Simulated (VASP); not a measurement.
Here is a VASP 6.6.1 calculation.

The input INCAR:

```
PREC = Accurate
ENCUT = 500
EDIFF = 1E-6
ISMEAR = 0
SIGMA = 0.1
LREAL = False
LASPH = True
NELM = 120
ALGO = Normal
ISIF = 2
LWAVE = False
LCHARG = False
GGA = PE
NBANDS = 12
GGA_COMPAT = False
```

File KPOINTS:

```
regular mesh
0
Gamma
  10 10 10
```

The input POSCAR:

```
Al2H3
1.0
    3.6941927261      0.0000000000      0.0000000000
    0.0000000000      3.6941927261      0.0000000000
    0.0000000000      0.0000000000      3.6941927261
Al H
2 3
Direct
    0.5000000000      0.5000000000      0.5000000000
    0.0000000000      0.0000000000      0.0000000000
    0.5000000000      0.0000000000      0.0000000000
    0.0000000000      0.5000000000      0.0000000000
    0.0000000000      0.0000000000      0.5000000000
```

Potentials or basis: VASP PAW PBE potentials, release 64 (Al, H).

Launch:

```sh
$ cat potpaw_PBE.64/Al/POTCAR potpaw_PBE.64/H/POTCAR > POTCAR
$ mpirun -np 1 vasp_std > vasp.out
```

(1) Estimate the band gap on the k mesh.

(2) Predict the pressure.

Results:

(1) zero (an odd number of electrons rules out a gap without spin polarisation).

(2) -0.2 GPa.

Caveat: an odd number of electrons without spin polarisation forces a metal; a magnetic or distorted state may lie lower.

The PBE single point behind this (5 atoms in its input) took 17 s of wall time on one MPI rank of Intel Xeon 8481C. The host was shared with other jobs.
